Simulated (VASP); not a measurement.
# Lu (P6_3/mmc) in VASP: further runs, part 3 of 3

VASP 6.6.1. The steps go on from the part before.

## 4. Single point, r2SCAN

Contents of POSCAR:

```
Lu
1.0
    3.5035811298      0.0000000029      0.0000000000
   -1.7517905674      3.0341902612      0.0000000000
    0.0000000000      0.0000000000      5.4936142276
Lu
2
Direct
    0.3333333333      0.6666666667      0.2500000000
    0.6666666667      0.3333333333      0.7500000000
```

Contents of INCAR.step1:

```
  ALGO = Normal
  EDIFF = 1E-4
  ENCUT = 520
  GGA = PE
  ISMEAR = -1
  LASPH = True
  LCHARG = False
  LREAL = False
  LWAVE = True
  NBANDS = 32
  NELM = 60
  PREC = Accurate
  SIGMA = 0.15
```

Contents of INCAR.step2:

```
  ALGO = Normal
  EDIFF = 1E-6
  ENCUT = 520
  ISIF = 2
  ISMEAR = -1
  ISTART = 1
  LASPH = True
  LCHARG = False
  LMIXTAU = True
  LREAL = False
  LWAVE = False
  METAGGA = R2SCAN
  NBANDS = 32
  NELM = 60
  PREC = Accurate
  SIGMA = 0.15
```

Contents of KPOINTS:

```
k-points
0
Gamma
  15 15 8
```

Potentials or basis: VASP PAW PBE potentials, release 64 (Lu).

Run with:

```sh
$ cat potpaw_PBE.64/Lu/POTCAR > POTCAR
$ cp INCAR.step1 INCAR
$ mpirun -np 1 vasp_std > vasp.out
$ cp INCAR.step2 INCAR
$ mpirun -np 1 vasp_std > vasp.out
```

OUTCAR:

```text
EDIFF = 1E-6
   ENCUT = 520
   ISIF = 2
   ISMEAR = -1
   ISTART = 1
   LASPH = True
   LREAL = False
   METAGGA = R2SCAN
   NELM = 60
   PREC = Accurate

 ion  position               nearest neighbor table
   1  0.333  0.667  0.250-   2 3.41   2 3.41   2 3.41   2 3.41   2 3.41   2 3.41
   2  0.667  0.333  0.750-   1 3.41   1 3.41   1 3.41   1 3.41   1 3.41   1 3.41

  LATTYP: Found a hexagonal cell.
 ALAT       =     3.5035811298
 C/A-ratio  =     1.5679997192

  Lattice vectors:

 A1 = (   3.5035811298,   0.0000000029,   0.0000000000)
 A2 = (  -1.7517905674,   3.0341902612,   0.0000000000)
 A3 = (   0.0000000000,   0.0000000000,   5.4936142276)

Analysis of symmetry for initial positions (statically):
=====================================================================
 Subroutine PRICEL returns:
 Original cell was already a primitive cell.

 Routine SETGRP: Setting up the symmetry group for a
 hexagonal supercell.

 Subroutine GETGRP returns: Found 24 space group operations
 (whereof 12 operations were pure point group operations)
 out of a pool of 24 trial point group operations.

The static configuration has the point symmetry D_3d.
 The point group associated with its full space group is D_6h.

Analysis of symmetry for dynamics (positions and initial velocities):
=====================================================================
 Subroutine PRICEL returns:
 Original cell was already a primitive cell.

 Routine SETGRP: Setting up the symmetry group for a
 hexagonal supercell.

 Subroutine GETGRP returns: Found 24 space group operations
 (whereof 12 operations were pure point group operations)
 out of a pool of 24 trial point group operations.

The dynamic configuration has the point symmetry D_3d.
 The point group associated with its full space group is D_6h.

 Subroutine INISYM returns: Found 24 space group operations
 (whereof 12 operations are pure point group operations),
 and found     1 'primitive' translations

[... 111 lines left out ...]
   IALGO  =     38    algorithm
   IMIX   =      4    mixing-type and parameters
     AMIX     =   0.40;   BMIX     =  1.00
     AMIX_MAG =   1.60;   BMIX_MAG =  1.00
  volume/ion in A,a.u.               =      29.20       197.05
  Fermi-wavevector in a.u.,A,eV,Ry     =   1.554511  2.937600 32.878537  2.416504
  Thomas-Fermi vector in A             =   2.658586
   LORBIT       =      0    0 simple, 1 ext, 2 COOP (PROOUT), +10 PAW based schemes
   METAGGA = R2SCAN    functional components
   LHFCALC =     F    Hartree Fock is set to
   AEXX    =    0.0000 exact exchange contribution
   IVDW    =     0    specifies the selected vdW correction
   LEPSILON=     F    determine dielectric tensor
   LRPA    =     F    only Hartree local field effects (RPA)
 non-spin polarized calculation
  energy-cutoff  :      520.00
  volume of cell :       58.40
 maximum number of plane-waves:      1616
 NGX is ok and might be reduce to    28

 number of electron      49.9999992 magnetization

 Free energy of the ion-electron system (eV)
  ---------------------------------------------------
  ext. energy  EPLUGINS =         0.00000000
  ---------------------------------------------------
  free energy    TOTEN  =       -76.23190514 eV

  energy without entropy =      -76.01572592  energy(sigma->0) =      -76.12381553

 E-fermi :   2.1476     XC(G=0): -11.5865

 val. band max:        2.1472380030   @ k =   0.4667  -0.0000   0.3750
 cond. band min:       2.1488844071   @ k =   0.3333   0.2667   0.5000
 fundamental gap:      0.0016464041
 Fermi energy:         2.1475788723

 k-point     1 :       0.0000    0.0000    0.0000
  band No.  band energies     occupation
      1     -55.7317      2.00000
      2     -55.6942      2.00000
      3     -26.0293      2.00000
      4     -25.5801      2.00000
      5     -25.5800      2.00000
      6     -25.4973      2.00000
[... 829 lines left out ...]
     31       8.0034      0.00000
     32       8.8236      0.00000

 [... further k-points ...]

------------------------ aborting loop because EDIFF is reached ----------------------------------------

  FORCE on cell =-STRESS in cart. coord.  units (eV):
  Direction    XX          YY          ZZ          XY          YZ          ZX
  --------------------------------------------------------------------------------------
  -------------------------------------------------------------------------------------
  Total        0.1121042      0.1121042      0.1273590      0.0000000      0.0000000     -0.0000000
  in kB        3.0755243      3.0755243      3.4940349      0.0000000      0.0000000     -0.0000000
  external PRESSURE =       3.2150278 kB  Pullay stress =       0.0000000 kB

 VOLUME and BASIS-vectors are now :
 -----------------------------------------------------------------------------
  energy-cutoff  :      520.00
  volume of cell :       58.40
      direct lattice vectors                 reciprocal lattice vectors
     3.503581130  0.000000003  0.000000000     0.285422247  0.164788612  0.000000000
    -1.751790567  3.034190261  0.000000000    -0.000000000  0.329577223  0.000000000
     0.000000000  0.000000000  5.493614228     0.000000000  0.000000000  0.182029527

 POSITION                                       TOTAL-FORCE (eV/Angst)
 -----------------------------------------------------------------------------------
     -0.00000      2.02279      1.37340        -0.000000      0.000000      0.000000
      1.75179      1.01140      4.12021         0.000000      0.000000      0.000000
 -----------------------------------------------------------------------------------
    total drift:                                0.000000     -0.000000      0.000000

  FREE ENERGIE OF THE ION-ELECTRON SYSTEM (eV)
  ---------------------------------------------------
  free  energy   TOTEN  =       -76.2319051367 eV

  energy  without entropy=      -76.0157259206  energy(sigma->0) =      -76.12381553
```

OSZICAR.step1:

```text
N       E                     dE             d eps       ncg     rms          rms(c)
DAV:   1     0.249165016261E+03    0.24917E+03   -0.19253E+04 12432   0.510E+03
DAV:   2     0.208985194849E+02   -0.22827E+03   -0.21919E+03  9416   0.567E+02
DAV:   3    -0.672805315285E+01   -0.27627E+02   -0.27159E+02 12432   0.118E+02
DAV:   4    -0.925833986149E+01   -0.25303E+01   -0.25183E+01 13192   0.246E+01
DAV:   5    -0.933294311838E+01   -0.74603E-01   -0.74562E-01 13392   0.434E+00    0.493E+00
DAV:   6    -0.919994545904E+01    0.13300E+00   -0.40980E-01 13704   0.806E+00    0.233E+00
DAV:   7    -0.916522880681E+01    0.34717E-01   -0.93869E-02 12656   0.188E+00    0.437E-01
DAV:   8    -0.916225156801E+01    0.29772E-02   -0.11794E-02 14152   0.889E-01    0.142E-01
DAV:   9    -0.916248604676E+01   -0.23448E-03   -0.13781E-03 10304   0.260E-01    0.922E-02
DAV:  10    -0.916249081465E+01   -0.47679E-05   -0.19549E-04  9512   0.100E-01
   1 F= -.91624908E+01 E0= -.90500110E+01  d E =-.224960E+00
```

Run time: 23 min. Hardware: 1 thread of AMD EPYC 7R43 (Zen 3), shared host; peak memory 0.3 GiB.

Results:

```
Free energy            : -76.2319 eV
Pressure               : 0.3 GPa
Band gap on the k mesh : zero (bands 25 and 26 overlap by 1.97 eV)
```

Caveat: the PAW data sets were made with another functional, which shifts forces and pressure a little; spin-orbit coupling is left out, which moves the levels of the heavy elements.

## 5. Summary

| cell | k mesh | smearing | gap on the mesh (eV) | pressure (GPa) |
| --- | --- | --- | --- | --- |
| a = 3.518, b = 3.518, c = 5.446 Å, angles 90.0, 90.0, 120.0°, 2 atoms | 6 × 6 × 4 | gaussian 0.1 eV | none | -0.3 |
| a = 3.505, b = 3.505, c = 5.452 Å, angles 90.0, 90.0, 120.0°, 2 atoms | 15 × 15 × 8 | gaussian 0.1 eV | none | 0.4 |
| a = 3.504, b = 3.504, c = 5.494 Å, angles 90.0, 90.0, 120.0°, 2 atoms | 15 × 15 × 8 | fermi-dirac 0.15 eV | none | 0.3 |

Alike in all rows: task single point; level r2SCAN; potentials or basis VASP PAW PBE potentials, release 64 (Lu); no spin polarisation; cutoff (eV) 520.

Caveats: the PAW data sets were made with another functional, which shifts forces and pressure a little; spin-orbit coupling is left out, which moves the levels of the heavy elements.

Absolute energies hang on the potentials; compare differences alone.

The gap in the log of VASP goes by the Fermi energy; the results here count the filled bands.